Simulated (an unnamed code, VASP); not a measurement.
**ScAl3 in VASP and in the unnamed code**

```
Sc Al
1.0
     4.04881    0.00000    0.00000
     0.00000    4.04881    0.00000
     0.00000    0.00000    4.04881
Sc Al
1 3
Direct
  0.00000 0.00000 0.00000
  0.50000 0.00000 0.50000
  0.00000 0.50000 0.50000
  0.50000 0.50000 0.00000
```

Alike in both runs: functional PBE; dispersion D3(BJ); k mesh 10 × 10 × 10; occupations gaussian, width 0.1 eV; no spin polarisation.

The unnamed code relaxed the structure, and its values are those at the end. VASP's run is a single point on that final structure, the one shown.

```csv
,VASP,unnamed code
version,VASP 6.6.1,unnamed code
potentials or method,"VASP PAW PBE potentials, release 64 (Sc_sv, Al)","scalar-relativistic, plane waves, PAW"
plane-wave cutoff (eV),520,420
valence electrons in the cell,20,20
```

|  | VASP | unnamed code | unnamed code less VASP |
| --- | --- | --- | --- |
| gap on the k mesh at the Fermi level (eV) | none | none | - |
| pressure (GPa) | 0.0 | 0.0 | -0.04 |

A gap of «none» marks a metal or a gap that the smearing closes.

How long it took:

- unnamed code: 21 s of wall time on 2 threads of an Intel Xeon at 2.5 GHz (Skylake/Cascade Lake), started by `dft run input.yaml --threads 2 --pin off --max-ram 5120MiB --backend cpu --events-out ev --progress --plain --runs-dir out`.

Each time is that of a single run on a shared host, so it is rough. The unnamed code's time covers its whole relaxation, of 5 steps. The unnamed code was a development build. These times show the scale of the cost.
